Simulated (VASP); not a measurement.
# Os (Fd-3m) in VASP: relaxation of cell and atoms with LDA

Aim: the relaxation of cell and atoms of Os with LDA.

All numbers are computed with VASP 6.6.1; they aren't measurements. Logs are shortened: lines on timing, memory, paths and dates and some standing lists are left out, and cuts for length are marked.

### Step 1. The cell of the first run

It takes space group Fd-3m (No. 227, cubic). The conventional cell has a = 4.386 Å, b = 4.386 Å, c = 4.386 Å, α = 90.00°, β = 90.00°, γ = 90.00°. Within 2.5 Å of Os (site symmetry -43m) lie 4 Os at 1.90 Å.

This isn't the form of Os at room conditions, which is hcp.

### Step 2. Relaxation of cell and atoms, LDA, target pressure 380 GPa, at which the enthalpy is minimised

Contents of INCAR:

```
PREC = Accurate
ENCUT = 600
EDIFF = 1E-7
ISMEAR = -1
SIGMA = 0.05
LREAL = False
LASPH = True
NELM = 120
ALGO = Normal
ISIF = 3
LWAVE = False
LCHARG = False
IBRION = 2
NSW = 60
EDIFFG = -0.005
PSTRESS = 3800.0
GGA_COMPAT = False
NELMIN = 4
```

Contents of KPOINTS:

```
regular mesh
0
Gamma
  15 15 15
```

Contents of POSCAR:

```
Os
1.0
    0.0000000000      2.1929145944      2.1929145944
    2.1929145944      0.0000000000      2.1929145944
    2.1929145944      2.1929145944      0.0000000000
Os
2
Direct
   -0.1250000000     -0.1250000000     -0.1250000000
    0.1250000000      0.1250000000      0.1250000000
```

Potentials or basis: VASP PAW LDA potentials, release 64 (Os).

Command:

```sh
cat potpaw_LDA.64/Os/POTCAR > POTCAR
mpirun -np 1 vasp_std > vasp.out
```

OUTCAR:

```text
PREC = Accurate
   ENCUT = 600
   EDIFF = 1E-7
   ISMEAR = -1
   LREAL = False
   LASPH = True
   NELM = 120
   ISIF = 3
   IBRION = 2
   NSW = 60
   EDIFFG = -0.005
   PSTRESS = 3800.0
   NELMIN = 4

 ion  position               nearest neighbor table
   1  0.875  0.875  0.875-   2 1.90   2 1.90   2 1.90   2 1.90
   2  0.125  0.125  0.125-   1 1.90   1 1.90   1 1.90   1 1.90

  LATTYP: Found a face centered cubic cell.
 ALAT       =     4.3858291888

  Lattice vectors:

 A1 = (   0.0000000000,   2.1929145944,   2.1929145944)
 A2 = (   2.1929145944,   0.0000000000,   2.1929145944)
 A3 = (   2.1929145944,   2.1929145944,   0.0000000000)

Analysis of symmetry for initial positions (statically):
=====================================================================
 Subroutine PRICEL returns:
 Original cell was already a primitive cell.

 Routine SETGRP: Setting up the symmetry group for a
 face centered cubic supercell.

 Subroutine GETGRP returns: Found 48 space group operations
 (whereof 12 operations were pure point group operations)
 out of a pool of 48 trial point group operations.

The static configuration has the point symmetry D_3d.
 The point group associated with its full space group is O_h .

Analysis of symmetry for dynamics (positions and initial velocities):
=====================================================================
 Subroutine PRICEL returns:
 Original cell was already a primitive cell.

 Routine SETGRP: Setting up the symmetry group for a
 face centered cubic supercell.

 Subroutine GETGRP returns: Found 48 space group operations
 (whereof 12 operations were pure point group operations)
 out of a pool of 48 trial point group operations.

The dynamic configuration has the point symmetry D_3d.
 The point group associated with its full space group is O_h .

 Subroutine INISYM returns: Found 48 space group operations
 (whereof 12 operations are pure point group operations),
 and found     1 'primitive' translations

----------------------------------------------------------------------------------------

                                     Primitive cell

  volume of cell :      21.0909

  direct lattice vectors                    reciprocal lattice vectors
     0.000000000  2.192914594  2.192914594    -0.228007056  0.228007056  0.228007056
     2.192914594  0.000000000  2.192914594     0.228007056 -0.228007056  0.228007056
     2.192914594  2.192914594  0.000000000     0.228007056  0.228007056 -0.228007056

  length of vectors
     3.101249561  3.101249561  3.101249561     0.394919805  0.394919805  0.394919805

  position of ions in fractional coordinates (direct lattice)
     0.875000000  0.875000000  0.875000000
     0.125000000  0.125000000  0.125000000
[... 102 lines left out ...]
   GGA     = CA    functional components
   LHFCALC =     F    Hartree Fock is set to
   AEXX    =    0.0000 exact exchange contribution
   IVDW    =     0    specifies the selected vdW correction
   LEPSILON=     F    determine dielectric tensor
   LRPA    =     F    only Hartree local field effects (RPA)
 conjugate gradient relaxation of ions
 non-spin polarized calculation
  energy-cutoff  :      600.00
  volume of cell :       21.09
 maximum number of plane-waves:       725
 NGX is ok and might be reduce to    28

--------------------------------------- Ionic step        1  -------------------------------------------

 number of electron      16.0000001 magnetization

 Free energy of the ion-electron system (eV)
  ---------------------------------------------------
  ext. energy  EPLUGINS =         0.00000000
  ---------------------------------------------------
  free energy    TOTEN  =        -2.08147985 eV

  energy without entropy =       -2.07199135  energy(sigma->0) =       -2.07673560

------------------------ aborting loop because EDIFF is reached ----------------------------------------

  FORCE on cell =-STRESS in cart. coord.  units (eV):
  Direction    XX          YY          ZZ          XY          YZ          ZX
  --------------------------------------------------------------------------------------
  -------------------------------------------------------------------------------------
  Total       74.1018949     74.1018949     74.1018949      0.0000000     -0.0000000     -0.0000000
  in kB     5629.1749532   5629.1749532   5629.1749532      0.0000000     -0.0000000     -0.0000000
  external PRESSURE =    1829.1749532 kB  Pullay stress =    3800.0000000 kB
[... 25 lines left out ...]
--------------------------------------- Ionic step        2  -------------------------------------------

 number of electron      15.9999999 magnetization

 E-fermi :  -0.7358     XC(G=0):  -8.3695

 val. band max:       -0.7449087340   @ k =   0.4667   0.2000   0.0667
 cond. band min:      -0.7210427024   @ k =   0.3333   0.1333   0.0667
 fundamental gap:      0.0238660316
 Fermi energy:        -0.7358178768

 k-point     1 :       0.0000    0.0000    0.0000
  band No.  band energies     occupation
      1      -5.0021      2.00000
      2      -2.3806      2.00000
      3      -2.3806      2.00000
      4      -2.3806      2.00000
      5      -2.3287      2.00000
      6      -2.3287      2.00000
      7      -0.9932      1.98843
      8      -0.9932      1.98843
      9      -0.9932      1.98843
     10      -0.0323      0.00000
     11      -0.0323      0.00000
     12       5.8561      0.00000
[... 416 lines left out ...]
  energy  without entropy=      -16.2094249495  energy(sigma->0) =      -16.21333202

  enthalpy is  TOTEN    =        48.7853644065 eV   P V=       65.0026035021

[... ionic steps 4 to 9 ...]

--------------------------------------- Ionic step       10  -------------------------------------------

 number of electron      16.0000000 magnetization

------------------------ aborting loop because EDIFF is reached ----------------------------------------
[... 71 lines left out ...]
--------------------------------------- Ionic step       12  -------------------------------------------

 number of electron      16.0000000 magnetization

 Free energy of the ion-electron system (eV)
  ---------------------------------------------------
  ext. energy  EPLUGINS =         0.00000000
  ---------------------------------------------------
  free energy    TOTEN  =        -9.47271788 eV

  energy without entropy =       -9.46332971  energy(sigma->0) =       -9.46802379

 E-fermi :  12.5040     XC(G=0): -14.6577

 val. band max:       12.4873742747   @ k =  -0.2667   0.0667   0.0000
 cond. band min:      12.5257743700   @ k =   0.4000   0.0667   0.0000
 fundamental gap:      0.0384000953
 Fermi energy:        12.5039581968

 k-point     1 :       0.0000    0.0000    0.0000
  band No.  band energies     occupation
      1       0.8351      2.00000
      2       3.2277      2.00000
      3       3.2277      2.00000
      4       6.4056      2.00000
      5       6.4056      2.00000
      6       6.4056      2.00000
      7      11.6307      2.00000
      8      11.6307      2.00000
      9      11.6307      2.00000
     10      18.7396      0.00000
     11      18.7396      0.00000
     12      24.4495      0.00000
[... 378 lines left out ...]
  energy  without entropy=       -9.4633297076  energy(sigma->0) =       -9.46802379

  enthalpy is  TOTEN    =        46.5817291099 eV   P V=       56.0544469895

 reached required accuracy - stopping structural energy minimisation
```

OSZICAR:

```text
N       E                     dE             d eps       ncg     rms          rms(c)
DAV:   1     0.159292404348E+03    0.15929E+03   -0.86065E+03  2880   0.148E+03
DAV:   2     0.314816166994E+01   -0.15614E+03   -0.14322E+03  2952   0.470E+02
[... 100 lines left out ...]
DAV:   4    -0.948038663089E+01   -0.42495E-07   -0.11448E-07  1928   0.251E-03
  11 F= 0.46581731E+02 E0= 0.46586424E+02  d E =-.132468E-04
       N       E                     dE             d eps       ncg     rms          rms(c)
DAV:   1    -0.947271878993E+01    0.76678E-02   -0.24767E-05  2940   0.456E-02    0.159E-02
DAV:   2    -0.947271800952E+01    0.78041E-06   -0.10937E-06  3000   0.129E-02    0.573E-03
DAV:   3    -0.947271787450E+01    0.13502E-06   -0.44426E-07  3300   0.682E-03    0.758E-04
DAV:   4    -0.947271787957E+01   -0.50718E-08   -0.24348E-08  1464   0.119E-03
  12 F= 0.46581729E+02 E0= 0.46586423E+02  d E =-.152080E-04
```

Run time: 4.2 min. Hardware: 1 thread of Intel Xeon 8481C, shared host; peak memory 0.18 GiB.

What came out:

```
Free energy                                                : -9.4727 eV
Relaxed volume                                             : 11.82 Å³/atom
Relaxed cell                                               : a = 3.221 Å, b = 3.221 Å, c = 3.221 Å, α = 60.00°, β = 60.00°, γ = 60.00°
Space group after relaxing (to 0.1 Å)                      : Fd-3m (No. 227)
Energy change on relaxing (the run minimises the enthalpy) : -3695.6 meV/atom
Ionic steps                                                : 12
Pressure after relaxing                                    : 380.0 GPa
Band gap on the k mesh                                     : zero (bands 8 and 9 overlap by 2.63 eV)
```

The path:
```
step  energy change (eV)  largest force (eV/Å)  pressure (GPa)  volume (Å³)
   1              0.0000                0.0000          562.92        21.09
   2            -12.1668                0.0000          -28.50        83.32
   3            -14.1358                0.0000          208.43        27.41
   4             -7.7828                0.0000          370.23        23.80
   5             -7.4084                0.0000          379.57        23.64
   6             -7.2825                0.0000          382.70        23.59
   7             -7.3044                0.0000          382.17        23.60
   8             -7.3697                0.0000          380.54        23.62
   9             -7.3726                0.0000          380.46        23.63
  10             -7.3814                0.0000          380.25        23.63
  11             -7.3989                0.0000          379.81        23.64
  12             -7.3912                0.0000          380.00        23.63
```

Final structure:
```xyz
2
Lattice="0.0000 2.2777 2.2777 2.2777 0.0000 2.2777 2.2777 2.2777 0.0000" Properties=species:S:1:pos:R:3 pbc="T T T"
Os    3.9860    3.9860    3.9860
Os    0.5694    0.5694    0.5694
```

Caveat: the cell is relaxed towards a set pressure, so the run minimises the enthalpy, not the energy; atoms lie so close that the PAW spheres overlap strongly, which falsifies energies and pressures; spin-orbit coupling is left out, which moves the levels of the heavy elements.

The gap in the log of VASP goes by the Fermi energy; the results here count the filled bands.